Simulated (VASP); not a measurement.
# InAs (F-43m) in VASP: single point with PBE

Aim: the single point of InAs with PBE.

All numbers are computed with VASP 6.6.1; they aren't measurements. Logs are shortened: lines on timing, memory, paths and dates and some standing lists are left out, and cuts for length are marked.

### 1 The cell of the first run

It takes space group F-43m (No. 216, cubic). The conventional cell has a = 6.187 Å, b = 6.187 Å, c = 6.187 Å, α = 90.00°, β = 90.00°, γ = 90.00°. Within 3.5 Å of In (site symmetry -43m) lie 4 As at 2.68 Å. Within 3.5 Å of As (site symmetry -43m) lie 4 In at 2.68 Å.

### 2 Single point, PBE

The input, POSCAR:

```
InAs
1.0
    0.0000000000      3.0932871650      3.0932871650
    3.0932871650      0.0000000000      3.0932871650
    3.0932871650      3.0932871650      0.0000000000
In As
1 1
Direct
    0.0000000000      0.0000000000      0.0000000000
    0.2500000000      0.2500000000      0.2500000000
```

The input, INCAR.step1:

```
  PREC = Accurate
  ENCUT = 400
  EDIFF = 1E-6
  ISMEAR = 0
  SIGMA = 0.1
  LREAL = False
  LASPH = True
  NELM = 120
  ALGO = Normal
  ISIF = 2
  LWAVE = False
  LCHARG = True
  GGA = PE
  NBANDS = 16
  GGA_COMPAT = False
  NEDOS = 2001
  LORBIT = 11
```

The input, KPOINTS.step1:

```
Automatic mesh
0
Gamma
  12 12 12
```

The input, INCAR.step2:

```
  PREC = Accurate
  ENCUT = 400
  EDIFF = 1E-6
  ISMEAR = -5
  SIGMA = 0.1
  LREAL = False
  LASPH = True
  NELM = 120
  ALGO = Normal
  ISIF = 2
  LWAVE = False
  LCHARG = False
  GGA = PE
  LORBIT = 11
  NEDOS = 1001
  ICHARG = 11
  GGA_COMPAT = False
```

The input, KPOINTS.step2:

```
Automatic mesh
0
Gamma
  18 18 18
```

Potentials or basis: VASP PAW PBE potentials, release 64 (In_d, As).

Started as:

```
> cat potpaw_PBE.64/In_d/POTCAR potpaw_PBE.64/As/POTCAR > POTCAR
> cp INCAR.step1 INCAR
> cp KPOINTS.step1 KPOINTS
> mpirun -np 1 vasp_std > vasp.out
> cp INCAR.step2 INCAR
> cp KPOINTS.step2 KPOINTS
> mpirun -np 1 vasp_std > vasp.out
```

OUTCAR:

```text
PREC = Accurate
   ENCUT = 400
   EDIFF = 1E-6
   ISMEAR = -5
   LREAL = False
   LASPH = True
   NELM = 120
   ISIF = 2
   GGA = PE
   LORBIT = 11
   ICHARG = 11

 ion  position               nearest neighbor table
   1  0.000  0.000  0.000-   2 2.68   2 2.68   2 2.68   2 2.68
   2  0.250  0.250  0.250-   1 2.68   1 2.68   1 2.68   1 2.68

  LATTYP: Found a face centered cubic cell.
 ALAT       =     6.1865743300

  Lattice vectors:

 A1 = (   0.0000000000,   3.0932871650,   3.0932871650)
 A2 = (   3.0932871650,   0.0000000000,   3.0932871650)
 A3 = (   3.0932871650,   3.0932871650,   0.0000000000)

Analysis of symmetry for initial positions (statically):
=====================================================================
 Subroutine PRICEL returns:
 Original cell was already a primitive cell.

 Routine SETGRP: Setting up the symmetry group for a
 face centered cubic supercell.

 Subroutine GETGRP returns: Found 24 space group operations
 (whereof 24 operations were pure point group operations)
 out of a pool of 48 trial point group operations.

The static configuration has the point symmetry T_d .

Analysis of symmetry for dynamics (positions and initial velocities):
=====================================================================
 Subroutine PRICEL returns:
 Original cell was already a primitive cell.

 Routine SETGRP: Setting up the symmetry group for a
 face centered cubic supercell.

 Subroutine GETGRP returns: Found 24 space group operations
 (whereof 24 operations were pure point group operations)
 out of a pool of 48 trial point group operations.

The dynamic configuration has the point symmetry T_d .

 Subroutine INISYM returns: Found 24 space group operations
 (whereof 24 operations are pure point group operations),
 and found     1 'primitive' translations

----------------------------------------------------------------------------------------

                                     Primitive cell

  volume of cell :      59.1958

  direct lattice vectors                    reciprocal lattice vectors
     0.000000000  3.093287165  3.093287165    -0.161640344  0.161640344  0.161640344
     3.093287165  0.000000000  3.093287165     0.161640344 -0.161640344  0.161640344
     3.093287165  3.093287165  0.000000000     0.161640344  0.161640344 -0.161640344

  length of vectors
     4.374568661  4.374568661  4.374568661     0.279969288  0.279969288  0.279969288

  position of ions in fractional coordinates (direct lattice)
     0.000000000  0.000000000  0.000000000
     0.250000000  0.250000000  0.250000000

  ion indices of the primitive-cell ions
   primitive index   ion index
                 1           1
                 2           2

----------------------------------------------------------------------------------------

 KPOINTS: Automatic mesh

Automatic generation of k-mesh.
 Grid dimensions read from file:
 generate k-points for:   18   18   18

 Generating k-lattice:

  Cartesian coordinates                     Fractional coordinates (reciprocal lattice)
    -0.008980019  0.008980019  0.008980019     0.055555556  0.000000000  0.000000000
     0.008980019 -0.008980019  0.008980019     0.000000000  0.055555556  0.000000000
     0.008980019  0.008980019 -0.008980019     0.000000000  0.000000000  0.055555556

  Length of vectors
     0.015553849  0.015553849  0.015553849

  Shift w.r.t. Gamma in fractional coordinates (k-lattice)
     0.000000000  0.000000000  0.000000000

 TETIRR: Found    806 inequivalent tetrahedra from    34992

 Subroutine IBZKPT returns following result:
 ===========================================

 Found    195 irreducible k-points:

 Following reciprocal coordinates:
            Coordinates               Weight
  0.000000  0.000000  0.000000      1.000000
  0.055556  0.000000  0.000000      8.000000
  0.111111  0.000000  0.000000      8.000000
  0.166667  0.000000  0.000000      8.000000
  0.222222  0.000000  0.000000      8.000000
  0.277778  0.000000  0.000000      8.000000
[... 16 lines left out ...]
 -0.277778  0.055556  0.000000     24.000000
 -0.222222  0.055556  0.000000     24.000000
 [... further k-points ...]
   k-points           NKPTS =    195   k-points in BZ     NKDIM =    195   number of bands    NBANDS=     13
   number of dos      NEDOS =   1001   number of ions     NIONS =      2
   total plane-waves  NPLWV =  27000
   dimension x,y,z NGX =    30 NGY =   30 NGZ =   30
   dimension x,y,z NGXF=    60 NGYF=   60 NGZF=   60
   ions per type =               1   1
   NGX,Y,Z   is equivalent  to a cutoff of  11.40, 11.40, 11.40 a.u.
   NGXF,Y,Z  is equivalent  to a cutoff of  22.80, 22.80, 22.80 a.u.
 SYSTEM =  unknown system
   PREC   = accura    normal or accurate (medium, high low for compatibility)
   ISTART =      0    job   : 0-new  1-cont  2-samecut
   ICHARG =     11    charge: 1-file 2-atom 10-const
   ISPIN  =      1    spin polarized calculation?
   LNONCOLLINEAR =      F non collinear calculations
   LSORBIT =      F    spin-orbit coupling
   LASPH  =      T    aspherical Exc in radial PAW
   ENCUT  =  400.0 eV  29.40 Ry    5.42 a.u.   7.13  7.13  7.13*2*pi/ulx,y,z
   NELM   =    120;   NELMIN=  2; NELMDL=  0     # of ELM steps
   EDIFF  = 0.1E-05   stopping-criterion for ELM
   LREAL  =      F    real-space projection
   EDIFFG = 0.1E-04   stopping-criterion for IOM
   NSW    =      0    number of steps for IOM
   IBRION =     -1    ionic relax: 0-MD 1-quasi-New 2-CG
   NFREE  =      0    steps in history (QN), initial steepest desc. (CG)
   ISIF   =      2    stress and relaxation
   ISYM   =      2    0-nonsym 1-usesym 2-fastsym
   POTIM  = 0.5000    time-step for ionic-motion
   TEBEG  =    0.0;   TEEND  =   0.0 temperature during run
   PSTRESS=    0.0 pullay stress
   NELECT =      18.0000    total number of electrons
   NUPDOWN=      -1.0000    fix difference up-down
   EMIN   =  10.00;   EMAX   =-10.00  energy-range for DOS
   EFERMI =   0.00;   METHOD = LEGACY
   ISMEAR =    -5;   SIGMA  =   0.10  broadening in eV -4-tet -1-fermi 0-gaus
   EFERMI_NEDOS =   21; number of points for ismear=-14 and -15
   IALGO  =     38    algorithm
   IMIX   =      4    mixing-type and parameters
     AMIX     =   0.40;   BMIX     =  1.00
     AMIX_MAG =   1.60;   BMIX_MAG =  1.00
  volume/ion in A,a.u.               =      29.60       199.74
  Fermi-wavevector in a.u.,A,eV,Ry     =   1.100868  2.080340 16.489055  1.211911
  Thomas-Fermi vector in A             =   2.237287
   LORBIT       =     11    0 simple, 1 ext, 2 COOP (PROOUT), +10 PAW based schemes
   GGA     = PE    functional components
   LHFCALC =     F    Hartree Fock is set to
   AEXX    =    0.0000 exact exchange contribution
   IVDW    =     0    specifies the selected vdW correction
   LEPSILON=     F    determine dielectric tensor
   LRPA    =     F    only Hartree local field effects (RPA)
 non-spin polarized calculation
 Fermi weights with tetrahedron method with Bloechl corrections
  energy-cutoff  :      400.00
  volume of cell :       59.20
 maximum number of plane-waves:      1090
 NGX is ok and might be reduce to    30

 number of electron      18.0000004 magnetization

 Free energy of the ion-electron system (eV)
  ---------------------------------------------------
  ext. energy  EPLUGINS =         0.00000000
  ---------------------------------------------------
  free energy    TOTEN  =        -7.71976925 eV

  energy without entropy =       -7.71976925  energy(sigma->0) =       -7.71976925

 E-fermi :   3.8415     XC(G=0):  -8.7961

 val. band max:        3.8407724895   @ k =   0.0000   0.0000   0.0000
 cond. band min:       3.8407728145   @ k =   0.0000   0.0000   0.0000
 fundamental gap:      0.0000003250
 Fermi energy:         3.8414894313

 k-point     1 :       0.0000    0.0000    0.0000
  band No.  band energies     occupation
      1     -10.4266      2.00000
      2     -10.4266      2.00000
      3     -10.4266      2.00000
      4     -10.3252      2.00000
      5     -10.3252      2.00000
      6      -7.6006      2.00000
      7       3.2983      2.00000
      8       3.8408      2.00000
      9       3.8408      2.00000
     10       3.8408      0.00000
     11       7.7141      0.00000
     12       7.7141      0.00000
     13       7.7141      0.00000

 k-point     2 :       0.0556    0.0000    0.0000
  band No.  band energies     occupation
      1     -10.4296      2.00000
      2     -10.4256      2.00000
      3     -10.4256      2.00000
      4     -10.3252      2.00000
      5     -10.3252      2.00000
      6      -7.5721      2.00000
      7       2.8127      2.00000
      8       3.8037      2.00000
      9       3.8037      2.00000
     10       4.2327     -0.00000
     11       7.7106      0.00000
     12       7.7707      0.00000
     13       7.7707      0.00000

 k-point     3 :       0.1111    0.0000    0.0000
  band No.  band energies     occupation
      1     -10.4383      2.00000
      2     -10.4229      2.00000
      3     -10.4229      2.00000
      4     -10.3252      2.00000
      5     -10.3252      2.00000
      6      -7.4879      2.00000
      7       2.0894      2.00000
      8       3.7025      2.00000
      9       3.7025      2.00000
     10       4.6577      0.00000
     11       7.7752      0.00000
     12       7.9226      0.00000
     13       7.9226      0.00000
[... 305 lines left out ...]
 k-point    23 :      -0.2778    0.0556    0.0000
  band No.  band energies     occupation
      1     -10.4897      2.00000
      2     -10.4086      2.00000
      3     -10.4067      2.00000
      4     -10.3252      2.00000
      5     -10.3216      2.00000
      6      -6.8685      2.00000
      7      -0.2980      2.00000
      8       2.8761      2.00000
      9       3.2874      2.00000
     10       5.0920      0.00000
     11       8.3982      0.00000
     12       8.4751      0.00000
     13       9.3014      0.00000

 k-point    24 :      -0.2222    0.0556    0.0000
  band No.  band energies     occupation
      1     -10.4744      2.00000
      2     -10.4131      2.00000
      3     -10.4105      2.00000
      4     -10.3262      2.00000
      5     -10.3227      2.00000
      6      -7.0836      2.00000
      7       0.3467      2.00000
      8       3.0244      2.00000
      9       3.4448      2.00000
     10       5.1452      0.00000
     11       8.2621      0.00000
     12       8.2681      0.00000
     13       8.8597      0.00000

 [... further k-points ...]

------------------------ aborting loop because EDIFF is reached ----------------------------------------

  FORCE on cell =-STRESS in cart. coord.  units (eV):
  Direction    XX          YY          ZZ          XY          YZ          ZX
  --------------------------------------------------------------------------------------
  -------------------------------------------------------------------------------------
  Total        0.0116157      0.0116157      0.0116157      0.0000000     -0.0000000      0.0000000
  in kB        0.3143870      0.3143870      0.3143870      0.0000000     -0.0000000      0.0000000
  external PRESSURE =       0.3143870 kB  Pullay stress =       0.0000000 kB

 VOLUME and BASIS-vectors are now :
 -----------------------------------------------------------------------------
  energy-cutoff  :      400.00
  volume of cell :       59.20
      direct lattice vectors                 reciprocal lattice vectors
     0.000000000  3.093287165  3.093287165    -0.161640344  0.161640344  0.161640344
     3.093287165  0.000000000  3.093287165     0.161640344 -0.161640344  0.161640344
     3.093287165  3.093287165  0.000000000     0.161640344  0.161640344 -0.161640344

 POSITION                                       TOTAL-FORCE (eV/Angst)
 -----------------------------------------------------------------------------------
      0.00000      0.00000      0.00000         0.000000      0.000000      0.000000
      1.54664      1.54664      1.54664        -0.000000     -0.000000     -0.000000
 -----------------------------------------------------------------------------------
    total drift:                                0.000000      0.000000      0.000000

  FREE ENERGIE OF THE ION-ELECTRON SYSTEM (eV)
  ---------------------------------------------------
  free  energy   TOTEN  =        -7.7197692486 eV

  energy  without entropy=       -7.7197692486  energy(sigma->0) =       -7.71976925

 total charge

# of ion       s       p       d       tot
------------------------------------------
    1        0.850   0.670   9.880  11.400
    2        1.226   1.526   0.019   2.771
--------------------------------------------------
tot          2.076   2.196   9.899  14.171
```

Wall time 2 min (1 thread of Intel Xeon 8481C, shared host); peak memory 0.25 GiB.

Results:

| Property | Result |
| --- | --- |
| Valence electrons inside the program's atomic spheres | In 11.40; As 2.77 |

Caveat: spin-orbit coupling is left out, which moves the levels of the heavy elements.
